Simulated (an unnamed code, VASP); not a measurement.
Si: VASP beside the unnamed code

File INCAR:

```
SYSTEM = Si
PREC = Accurate
ENCUT = 600
EDIFF = 1E-6
ISMEAR = -1
SIGMA = 0.05
LREAL = .False.
LASPH = .True.
NELM = 60
ALGO = Normal
ISIF = 3
LWAVE = .False.
LCHARG = .False.
GGA = PS
IBRION = 2
NSW = 100
EDIFFG = -0.002
```

The input KPOINTS:

```
Automatic mesh
0
Gamma
  16 16 16
  0 0 0
```

POSCAR

```
Si
1.0
    0.0000000000      2.7135600000      2.7135600000
    2.7135600000      0.0000000000      2.7135600000
    2.7135600000      2.7135600000      0.0000000000
Si
2
Direct
    0.2500000000      0.2500000000      0.2500000000
    0.0000000000      0.0000000000      0.0000000000
```

Input for the unnamed code:

```yaml
crystal:
  lattice:
    - [0.0, 2.71356, 2.71356]
    - [2.71356, 0.0, 2.71356]
    - [2.71356, 2.71356, 0.0]
  atoms:
    - { symbol: Si, position: [0.25, 0.25, 0.25] }
    - { symbol: Si, position: [0.0, 0.0, 0.0] }
kpoints:
  mp_grid: { grid: [16, 16, 16] }
scf:
  occupations: { method: fermi_dirac, width: 0.05 }
hamiltonian:
  xc: pbesol
  pseudopotentials: { kind: paw }
relax:
  f_tol: 0.002
  max_steps: 80
  cell: {}
output:
  forces: true
  stress: true
```

Alike in both runs: task relaxation of cell and atoms; functional PBEsol; k mesh 16 × 16 × 16; occupations fermi-dirac, width 0.05 eV; no spin polarisation.

```csv
,VASP,unnamed code
version,VASP 6.6.1,unnamed code
potentials or method,"VASP PAW PBE potentials, release 64 (Si)","PAW with the unnamed code's default frozen-core files, scalar-relativistic"
plane-wave cutoff (eV),600,420
valence electrons in the cell,8,8
```

The unnamed code gave:

| Item | Value |
| --- | --- |
| relaxed volume (Å³/atom) | 20.05 |
| relaxed length of the cell vector where the two differ most in proportion (Å) | 3.842 |

Problem. What did VASP give for the same quantities?

Solution. Relaxed volume (Å³/atom): 20.08; relaxed length of the cell vector where the two differ most in proportion (Å): 3.844.

VASP's potentials were made for PBE, not for PBEsol.

Run times:

|  | VASP | unnamed code |
| --- | --- | --- |
| wall time | not given | 7.6 s |
| run on | 1 core | 1 thread |
| processor | Intel Xeon 6975P-C (Granite Rapids) | Arm Neoverse V2 |
| launch command | `mpirun -np 1 vasp_std > vasp.out` | `dft run input.yaml --threads 1 --pin off --max-ram 3072MiB --backend cpu --events-out ev --progress --plain --runs-dir out` |

Each run was timed once on a shared host, so it is rough. The unnamed code's time covers its whole relaxation, of 4 steps. The unnamed code was a development build.
